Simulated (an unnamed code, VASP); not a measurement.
## Pd in VASP and in the unnamed code

```
Pd
1.0
     2.53945    0.00000    0.00000
     0.00000    2.53945    0.00000
     0.00000    0.00000    2.53945
Pd
1
Direct
  0.00000 0.00000 0.00000
```

Alike in both runs: functional LDA; k mesh 12 × 12 × 12; occupations fermi-dirac, width 0.1 eV; no spin polarisation.

The unnamed code relaxed the structure, and its values are those at the end. VASP's run is a single point on that final structure, the one shown.

|  | VASP | unnamed code |
| --- | --- | --- |
| version | VASP 6.6.1 | unnamed code |
| potentials or method | VASP PAW LDA potentials, release 64 (Pd), cutoff 520 eV | plane waves (420 eV) with PAW, scalar-relativistic |
| valence electrons in the cell | 10 | 18 |

|  | VASP | unnamed code | unnamed code less VASP |
| --- | --- | --- | --- |
| pressure (GPa) | 0.0 | 0.0 | -0.02 |

LDA's correlation is that of Perdew and Zunger in VASP and of Perdew and Wang (1992) in the unnamed code. VASP's potentials hold 10 valence electrons a cell and the unnamed code's 18, so a difference there can come from the potentials and not from the codes.
